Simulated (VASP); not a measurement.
**TaCl3F: relaxation of cell and atoms with PBE**

TaCl3F:

```
Ta Cl F
1.0
     4.71037    0.00000    0.00000
     0.00000    4.71037    0.00000
     0.00000    0.00000    4.71037
Ta Cl F
1 3 1
Direct
  0.00000 0.00000 0.00000
  0.00000 0.50000 0.50000
  0.50000 0.00000 0.50000
  0.50000 0.50000 0.00000
  0.50000 0.50000 0.50000
```

The cell was generated, and may not be a known phase.

```
Program                : VASP 6.6.1
Task                   : relaxation of cell and atoms
Functional             : PBE
Potentials or basis    : VASP PAW PBE potentials, release 64 (Ta_sv_GW, Cl, F)
Cutoff                 : 700 eV
k mesh                 : 3 × 3 × 3
Occupations            : gaussian, width 0.15 eV
Spin                   : no spin polarisation
Dipole correction      : no
Further INCAR settings : ALGO = Normal; EDIFF = 1e-07; IBRION = 2; EDIFFG = -0.08; NSW = 36; ISIF = 3
```

* Relaxed volume: 18.39 Å³/atom
* Relaxed cell: a = 4.513 Å, b = 4.513 Å, c = 4.513 Å, α = 90.00°, β = 90.00°, γ = 90.00°
* Space group after relaxing (to 0.1 Å): Pm-3m (No. 221)
* Energy gained by relaxing: 46.9 meV/atom
* Ionic steps: 3
* Pressure after relaxing: 0.2 GPa
* Band gap on the k mesh: zero (an odd number of electrons rules out a gap without spin polarisation)

Step by step:
| step | energy change (eV) | largest force (eV/Å) | pressure (GPa) | volume (Å³) |
| --- | --- | --- | --- | --- |
| 1 | 0.0000 | 0.0000 | -5.74 | 104.51 |
| 2 | -0.2309 | 0.0000 | -0.88 | 93.59 |
| 3 | -0.2347 | 0.0000 | 0.17 | 91.93 |

Final structure:
```yaml
crystal:
  lattice:
    - [4.51317, 0.00000, 0.00000]
    - [0.00000, 4.51317, 0.00000]
    - [0.00000, 0.00000, 4.51317]
  atoms:
    - { symbol: Ta, position: [0.00000, 0.00000, 0.00000] }
    - { symbol: Cl, position: [0.00000, 0.50000, 0.50000] }
    - { symbol: Cl, position: [0.50000, 0.00000, 0.50000] }
    - { symbol: Cl, position: [0.50000, 0.50000, 0.00000] }
    - { symbol: F, position: [0.50000, 0.50000, 0.50000] }
```

Levels at points of the mesh, in eV from the Fermi level:
```
           k point  band 18  band 19  band 20  band 21  band 22  band 23
(0.00, 0.00, 0.00)    -0.99    -0.75    -0.75    -0.26    -0.26     0.18
```

Wall time 2 min on 1 thread of AMD EPYC 7R13 Processor (Zen 3), on a shared host, peak memory 0.25 GiB.

Caveat: the k points lie up to 0.46 Å⁻¹ apart in the final cell, too coarse for converged energies and pressures of a metal; the highest band is partly filled, so the run has too few bands; spin-orbit coupling is left out, which moves the levels of the heavy elements; an odd number of electrons without spin polarisation forces a metal; a magnetic or distorted state may lie lower.
